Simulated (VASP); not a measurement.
# Mn (Cmce) in VASP: single point with PBEsol

Aim: the single point of Mn with PBEsol.

All numbers are computed with VASP 6.6.1; they aren't measurements. Logs are shortened: lines on timing, memory, paths and dates and some standing lists are left out, and cuts for length are marked.

## (1) The cell of the first run

The typed cell holds 4 atoms: a = 4.578 Å, b = 4.578 Å, c = 2.556 Å, α = 90.00°, β = 90.00°, γ = 125.44°.

## (2) Single point, PBEsol

File INCAR:

```
SYSTEM = Mn
PREC = Accurate
ENCUT = 680
EDIFF = 1E-6
ISMEAR = 0
SIGMA = 0.1
LREAL = .FALSE.
LASPH = .TRUE.
NELM = 120
ALGO = Normal
ISIF = 2
LWAVE = .FALSE.
LCHARG = .FALSE.
GGA = PS
NBANDS = 38
GGA_COMPAT = .FALSE.
```

File KPOINTS:

```
Automatic mesh
0
G
  6 6 6
  0 0 0
```

File POSCAR:

```
Mn
1.0
    2.0978833860     -4.0684783189      0.0000000000
    2.0978833860      4.0684783189      0.0000000000
    0.0000000000      0.0000000000      2.5557016306
Mn
4
Direct
    0.6170612858      0.3829387142      0.5004719817
    0.1170612858      0.8829387142      0.9995280183
    0.3829387142      0.6170612858      0.4995280183
    0.8829387142      0.1170612858      0.0004719817
```

Potentials or basis: VASP PAW PBE potentials, release 64 (Mn_sv).

The run is started by

```bash
$ cat potpaw_PBE.64/Mn_sv/POTCAR > POTCAR
$ mpirun -np 1 vasp_std > vasp.out
```

OUTCAR:

```text
SYSTEM = Mn
   PREC = Accurate
   ENCUT = 680
   EDIFF = 1E-6
   ISMEAR = 0
   LREAL = .FALSE.
   LASPH = .TRUE.
   NELM = 120
   ISIF = 2
   GGA = PS

 ion  position               nearest neighbor table
   1  0.617  0.383  0.500-   3 1.91   2 2.46   2 2.46   2 2.46   2 2.46   4 2.51   4 2.51
   2  0.117  0.883  1.000-   4 1.91   1 2.46   1 2.46   1 2.46   1 2.46   3 2.51   3 2.51
   3  0.383  0.617  0.500-   1 1.91   4 2.46   4 2.46   4 2.46   4 2.46   2 2.51   2 2.51
   4  0.883  0.117  0.000-   2 1.91   3 2.46   3 2.46   3 2.46   3 2.46   1 2.51   1 2.51

  LATTYP: Found a base centered orthorhombic cell.
 ALAT       =     4.1957667720
 B/A-ratio  =     1.9393252962
 C/A-ratio  =     0.6091143215

  Lattice vectors:

 A1 = (   2.0978833860,  -4.0684783189,   0.0000000000)
 A2 = (   2.0978833860,   4.0684783189,   0.0000000000)
 A3 = (   0.0000000000,   0.0000000000,   2.5557016306)

Analysis of symmetry for initial positions (statically):
=====================================================================
 Subroutine PRICEL returns:
 Original cell was already a primitive cell.

 Routine SETGRP: Setting up the symmetry group for a
 base centered orthorhombic supercell.

 Subroutine GETGRP returns: Found  8 space group operations
 (whereof  4 operations were pure point group operations)
 out of a pool of  8 trial point group operations.

The static configuration has the point symmetry C_2h.
 The point group associated with its full space group is D_2h.

Analysis of symmetry for dynamics (positions and initial velocities):
=====================================================================
 Subroutine PRICEL returns:
 Original cell was already a primitive cell.

 Routine SETGRP: Setting up the symmetry group for a
 base centered orthorhombic supercell.

 Subroutine GETGRP returns: Found  8 space group operations
 (whereof  4 operations were pure point group operations)
 out of a pool of  8 trial point group operations.

The dynamic configuration has the point symmetry C_2h.
 The point group associated with its full space group is D_2h.

 Subroutine INISYM returns: Found  8 space group operations
 (whereof  4 operations are pure point group operations),
 and found     1 'primitive' translations

----------------------------------------------------------------------------------------

                                     Primitive cell

  volume of cell :      43.6268

  direct lattice vectors                    reciprocal lattice vectors
     2.097883386 -4.068478319  0.000000000     0.238335459 -0.122896071  0.000000000
     2.097883386  4.068478319  0.000000000     0.238335459  0.122896071  0.000000000
     0.000000000  0.000000000  2.555701631     0.000000000  0.000000000  0.391281982

  length of vectors
     4.577513575  4.577513575  2.555701631     0.268155245  0.268155245  0.391281982

  position of ions in fractional coordinates (direct lattice)
     0.617061286  0.382938714  0.500471982
     0.117061286  0.882938714  0.999528018
     0.382938714  0.617061286  0.499528018
     0.882938714  0.117061286  0.000471982

  ion indices of the primitive-cell ions
   primitive index   ion index
                 1           1
                 2           2
                 3           3
                 4           4

----------------------------------------------------------------------------------------

 KPOINTS: Automatic mesh

Automatic generation of k-mesh.
 Grid dimensions read from file:
 generate k-points for:    6    6    6

 Generating k-lattice:

  Cartesian coordinates                     Fractional coordinates (reciprocal lattice)
     0.039722577 -0.020482678  0.000000000     0.166666667  0.000000000  0.000000000
     0.039722577  0.020482678  0.000000000     0.000000000  0.166666667  0.000000000
     0.000000000  0.000000000  0.065213664     0.000000000  0.000000000  0.166666667

  Length of vectors
     0.044692541  0.044692541  0.065213664

  Shift w.r.t. Gamma in fractional coordinates (k-lattice)
     0.000000000  0.000000000  0.000000000

 Subroutine IBZKPT returns following result:
 ===========================================

 Found     52 irreducible k-points:

 Following reciprocal coordinates:
            Coordinates               Weight
  0.000000  0.000000  0.000000      1.000000
  0.166667  0.000000  0.000000      4.000000
  0.333333 -0.000000  0.000000      4.000000
  0.500000 -0.000000  0.000000      2.000000
  0.166667  0.166667  0.000000      2.000000
  0.333333  0.166667  0.000000      4.000000
[... 16 lines left out ...]
  0.333333  0.333333  0.166667      4.000000
  0.500000  0.333333  0.166667      8.000000
 [... further k-points ...]
   k-points           NKPTS =     52   k-points in BZ     NKDIM =     52   number of bands    NBANDS=     38
   number of dos      NEDOS =    301   number of ions     NIONS =      4
   total plane-waves  NPLWV =  38400
   dimension x,y,z NGX =    40 NGY =   40 NGZ =   24
   dimension x,y,z NGXF=    80 NGYF=   80 NGZF=   48
   ions per type =               4
   NGX,Y,Z   is equivalent  to a cutoff of  14.53, 14.53, 15.61 a.u.
   NGXF,Y,Z  is equivalent  to a cutoff of  29.05, 29.05, 31.22 a.u.
 SYSTEM =  Mn
   PREC   = accura    normal or accurate (medium, high low for compatibility)
   ISTART =      0    job   : 0-new  1-cont  2-samecut
   ICHARG =      2    charge: 1-file 2-atom 10-const
   ISPIN  =      1    spin polarized calculation?
   LNONCOLLINEAR =      F non collinear calculations
   LSORBIT =      F    spin-orbit coupling
   LASPH  =      T    aspherical Exc in radial PAW
   ENCUT  =  680.0 eV  49.98 Ry    7.07 a.u.   9.73  9.73  5.43*2*pi/ulx,y,z
   NELM   =    120;   NELMIN=  2; NELMDL= -5     # of ELM steps
   EDIFF  = 0.1E-05   stopping-criterion for ELM
   LREAL  =      F    real-space projection
   EDIFFG = 0.1E-04   stopping-criterion for IOM
   NSW    =      0    number of steps for IOM
   IBRION =     -1    ionic relax: 0-MD 1-quasi-New 2-CG
   NFREE  =      0    steps in history (QN), initial steepest desc. (CG)
   ISIF   =      2    stress and relaxation
   ISYM   =      2    0-nonsym 1-usesym 2-fastsym
   POTIM  = 0.5000    time-step for ionic-motion
   TEBEG  =    0.0;   TEEND  =   0.0 temperature during run
   PSTRESS=    0.0 pullay stress
   NELECT =      60.0000    total number of electrons
   NUPDOWN=      -1.0000    fix difference up-down
   EMIN   =  10.00;   EMAX   =-10.00  energy-range for DOS
   EFERMI =   0.00;   METHOD = LEGACY
   ISMEAR =     0;   SIGMA  =   0.10  broadening in eV -4-tet -1-fermi 0-gaus
   EFERMI_NEDOS =   21; number of points for ismear=-14 and -15
   IALGO  =     38    algorithm
   IMIX   =      4    mixing-type and parameters
     AMIX     =   0.40;   BMIX     =  1.00
     AMIX_MAG =   1.60;   BMIX_MAG =  1.00
  volume/ion in A,a.u.               =      10.91        73.60
  Fermi-wavevector in a.u.,A,eV,Ry     =   1.820570  3.440379 45.096179  3.314476
  Thomas-Fermi vector in A             =   2.877118
   LORBIT       =      0    0 simple, 1 ext, 2 COOP (PROOUT), +10 PAW based schemes
   GGA     = PS    functional components
   LHFCALC =     F    Hartree Fock is set to
   AEXX    =    0.0000 exact exchange contribution
   IVDW    =     0    specifies the selected vdW correction
   LEPSILON=     F    determine dielectric tensor
   LRPA    =     F    only Hartree local field effects (RPA)
 non-spin polarized calculation
 Gauss-broadening in eV      SIGMA  =   0.10
  energy-cutoff  :      680.00
  volume of cell :       43.63
 maximum number of plane-waves:      1771
   NGX = 19   NGY = 19   NGZ = 11

 number of electron      59.9999981 magnetization

 Free energy of the ion-electron system (eV)
  ---------------------------------------------------
  ext. energy  EPLUGINS =         0.00000000
  ---------------------------------------------------
  free energy    TOTEN  =       -37.87672453 eV

  energy without entropy =      -37.85245793  energy(sigma->0) =      -37.86459123

 E-fermi :  13.7239     XC(G=0): -14.1366

 val. band max:       13.7187656661   @ k =   0.5000   0.5000   0.0000
 cond. band min:      13.7245577639   @ k =   0.1667   0.1667   0.3333
 fundamental gap:      0.0057920979
 Fermi energy:        13.7238663878

 k-point     1 :       0.0000    0.0000    0.0000
  band No.  band energies     occupation
      1     -65.5235      2.00000
      2     -65.3612      2.00000
      3     -65.0551      2.00000
      4     -64.9878      2.00000
      5     -35.3745      2.00000
      6     -35.0159      2.00000
[... 30 lines left out ...]
     37      15.8013      0.00000
     38      15.8575      0.00000

 k-point     2 :       0.1667    0.0000    0.0000
  band No.  band energies     occupation
      1     -65.5125      2.00000
      2     -65.3719      2.00000
      3     -65.0509      2.00000
      4     -64.9926      2.00000
      5     -35.3496      2.00000
      6     -35.0392      2.00000
[... 30 lines left out ...]
     37      15.6529      0.00000
     38      15.7459      0.00000

 k-point     3 :       0.3333   -0.0000    0.0000
  band No.  band energies     occupation
      1     -65.4825      2.00000
      2     -65.4013      2.00000
      3     -65.0392      2.00000
      4     -65.0056      2.00000
      5     -35.2824      2.00000
      6     -35.1031      2.00000
[... 30 lines left out ...]
     37      15.2813      0.00000
     38      15.5792      0.00000

 k-point     4 :       0.5000   -0.0000    0.0000
  band No.  band energies     occupation
      1     -65.4417      2.00000
      2     -65.4417      2.00000
      3     -65.0227      2.00000
      4     -65.0227      2.00000
      5     -35.1919      2.00000
      6     -35.1919      2.00000
[... 30 lines left out ...]
     37      15.3469      0.00000
     38      15.3469      0.00000
[... 703 lines left out ...]
      4     -64.9744      2.00000
      5     -35.2891      2.00000
      6     -35.0816      2.00000
[... 30 lines left out ...]
     37      15.9137      0.00000
     38      16.1565      0.00000

 k-point    23 :       0.3333    0.3333    0.1667
  band No.  band energies     occupation
      1     -65.4381      2.00000
      2     -65.4219      2.00000
      3     -65.0596      2.00000
      4     -64.9725      2.00000
      5     -35.2466      2.00000
      6     -35.0903      2.00000
[... 30 lines left out ...]
     37      15.4951      0.00000
     38      16.1132      0.00000

 k-point    24 :       0.5000    0.3333    0.1667
  band No.  band energies     occupation
      1     -65.4593      2.00000
      2     -65.3999      2.00000
      3     -65.0749      2.00000
      4     -64.9577      2.00000
      5     -35.2120      2.00000
      6     -35.1215      2.00000
[... 30 lines left out ...]
     37      16.2630      0.00000
     38      16.4973      0.00000

 [... further k-points ...]

------------------------ aborting loop because EDIFF is reached ----------------------------------------

  FORCE on cell =-STRESS in cart. coord.  units (eV):
  Direction    XX          YY          ZZ          XY          YZ          ZX
  --------------------------------------------------------------------------------------
  -------------------------------------------------------------------------------------
  Total       -0.3011009      0.1323264     -0.3215385      0.0000000      0.0000000      0.0000000
  in kB      -11.0578109      4.8596338    -11.8083740      0.0000000      0.0000000      0.0000000
  external PRESSURE =      -6.0021837 kB  Pullay stress =       0.0000000 kB

 VOLUME and BASIS-vectors are now :
 -----------------------------------------------------------------------------
  energy-cutoff  :      680.00
  volume of cell :       43.63
      direct lattice vectors                 reciprocal lattice vectors
     2.097883386 -4.068478319  0.000000000     0.238335459 -0.122896071  0.000000000
     2.097883386  4.068478319  0.000000000     0.238335459  0.122896071  0.000000000
     0.000000000  0.000000000  2.555701631     0.000000000  0.000000000  0.391281982

 POSITION                                       TOTAL-FORCE (eV/Angst)
 -----------------------------------------------------------------------------------
      2.09788     -0.95252      1.27906         0.000000     -0.158136     -0.000945
      2.09788      3.11596      2.55450         0.000000     -0.158136      0.000945
      2.09788      0.95252      1.27664         0.000000      0.158136      0.000945
      2.09788     -3.11596      0.00121         0.000000      0.158136     -0.000945
 -----------------------------------------------------------------------------------
    total drift:                                0.000000     -0.000000      0.000000

  FREE ENERGIE OF THE ION-ELECTRON SYSTEM (eV)
  ---------------------------------------------------
  free  energy   TOTEN  =       -37.8767245287 eV

  energy  without entropy=      -37.8524579270  energy(sigma->0) =      -37.86459123
```

Run time: 3.5 min. Hardware: 1 thread of Intel Xeon Platinum 8259CL at 2.50GHz (Skylake/Cascade Lake), shared host; peak memory 0.23 GiB.

What came out:

* Free energy: -37.8767 eV
* Pressure: -0.6 GPa
* Largest force: 0.158 eV/Å
* Band gap on the k mesh: zero (bands 30 and 31 overlap by 1.32 eV)

Forces in eV/Å, atoms in the order of the input:
```
Mn   0.000 -0.158 -0.001
Mn   0.000 -0.158  0.001
Mn   0.000  0.158  0.001
Mn   0.000  0.158 -0.001
```

Caveat: the k points lie up to 0.41 Å⁻¹ apart, too coarse for converged energies and pressures of a metal; atoms lie so close that the PAW spheres overlap strongly, which falsifies energies and pressures; the PAW data sets were made with another functional, which shifts forces and pressure a little; the run has no spin polarisation.
